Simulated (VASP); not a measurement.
A run of VASP 6.6.1 is set up as follows.

Contents of INCAR:

```
SYSTEM = Br
  ALGO = Normal
  EDIFF = 1E-6
  ENCUT = 520
  GGA = PE
  ISIF = 2
  ISMEAR = 0
  IVDW = 12
  LASPH = .TRUE.
  LCHARG = .FALSE.
  LREAL = .FALSE.
  LWAVE = .FALSE.
  NBANDS = 10
  NELM = 80
  PREC = Accurate
  SIGMA = 0.15
```

File KPOINTS:

```
k-points
0
G
  22 22 22
  0 0 0
```

The input POSCAR:

```
Br
1.0
   -1.5684883915      1.4263598404      3.6715357979
    1.4263598404     -1.5684883915      3.6715357979
    1.5116223850      1.5116223850     -3.7284018044
Br
1
Direct
    0.0000000000      0.0000000000      0.0000000000
```

Potentials or basis: VASP PAW PBE potentials, release 64 (Br).

The run is started by

```bash
$ cat potpaw_PBE.64/Br/POTCAR > POTCAR
$ mpirun -np 1 vasp_std > vasp.out
```

Question: Estimate the pressure.

Answer: -2.8 GPa.

Question: What does it give for the dispersion energy per atom?

Answer: -0.226 eV.

Stress tensor (GPa, compression positive):
```
-4.08  0.27  0.18
 0.27 -4.08  0.18
 0.18  0.18 -0.32
```

Caveat: an odd number of electrons without spin polarisation forces a metal; a magnetic or distorted state may lie lower.

The PBE+D3(BJ) single point behind this took 28 min (wall time) on one MPI rank of Intel Xeon 8259CL. The host was shared, so the time is rough.
